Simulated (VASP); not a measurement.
Here is a VASP 6.6.1 calculation.

Contents of POSCAR:

```
B2Pt
1.0
    3.0292881564      0.0000000000      0.0000000000
   -1.5146440782      2.6234404988      0.0000000000
    0.0000000000      0.0000000000      7.2154297856
B Pt
4 2
Direct
    0.3333333333      0.6666666667      0.8906377901
    0.0000000000      0.0000000000      0.3353067518
    0.0000000000      0.0000000000      0.8353067518
    0.6666666667      0.3333333333      0.3906377901
    0.6666666667      0.3333333333      0.0975685281
    0.3333333333      0.6666666667      0.5975685281
```

File INCAR.step1:

```
PREC     = Accurate       # precision mode
ENCUT    = 420            # plane-wave cutoff, eV
EDIFF    = 1E-6           # SCF threshold, eV
ISMEAR   = 0              # smearing method
SIGMA    = 0.1            # smearing width, eV
LREAL    = F              # projectors in reciprocal space
LASPH    = T              # aspherical terms in the spheres
NELM     = 120            # most SCF steps
ALGO     = Normal         # electronic algorithm
ISIF     = 2              # what is computed and relaxed
LWAVE    = F              # write WAVECAR
LCHARG   = T              # write CHGCAR
LMAXMIX  = 4              # l up to which the mixer works
GGA      = PE             # functional
IVDW     = 12             # dispersion correction
NBANDS   = 25             # bands
GGA_COMPAT= F            
NEDOS    = 2001           # points of the DOS
LORBIT   = 11             # projections on sites
```

File KPOINTS.step1:

```
regular mesh
0
Gamma
  12 12 6
```

Contents of INCAR.step2:

```
PREC     = Accurate       # precision mode
ENCUT    = 420            # plane-wave cutoff, eV
EDIFF    = 1E-6           # SCF threshold, eV
ISMEAR   = -5             # smearing method
SIGMA    = 0.1            # smearing width, eV
LREAL    = F              # projectors in reciprocal space
LASPH    = T              # aspherical terms in the spheres
NELM     = 120            # most SCF steps
ALGO     = Normal         # electronic algorithm
ISIF     = 2              # what is computed and relaxed
LWAVE    = F              # write WAVECAR
LCHARG   = F              # write CHGCAR
LMAXMIX  = 4              # l up to which the mixer works
GGA      = PE             # functional
IVDW     = 12             # dispersion correction
LORBIT   = 11             # projections on sites
NEDOS    = 1001           # points of the DOS
ICHARG   = 11             # starting density
GGA_COMPAT= F
```

The input KPOINTS.step2:

```
regular mesh
0
Gamma
  18 18 9
```

Potentials or basis: VASP PAW PBE potentials, release 64 (B, Pt).

Launch:

```sh
$ cat potpaw_PBE.64/B/POTCAR potpaw_PBE.64/Pt/POTCAR > POTCAR
$ cp INCAR.step1 INCAR
$ cp KPOINTS.step1 KPOINTS
$ mpirun -np 1 vasp_std > vasp.out
$ cp INCAR.step2 INCAR
$ cp KPOINTS.step2 KPOINTS
$ mpirun -np 1 vasp_std > vasp.out
```

**Question.** Predict the dispersion energy per atom.

**Answer.** -0.404 eV.

Time and hardware: the VASP run behind this (6 atoms in its input) needed 3.5 min on one MPI rank of Intel Xeon (Emerald Rapids). The host was shared with other jobs, which can slow a run.
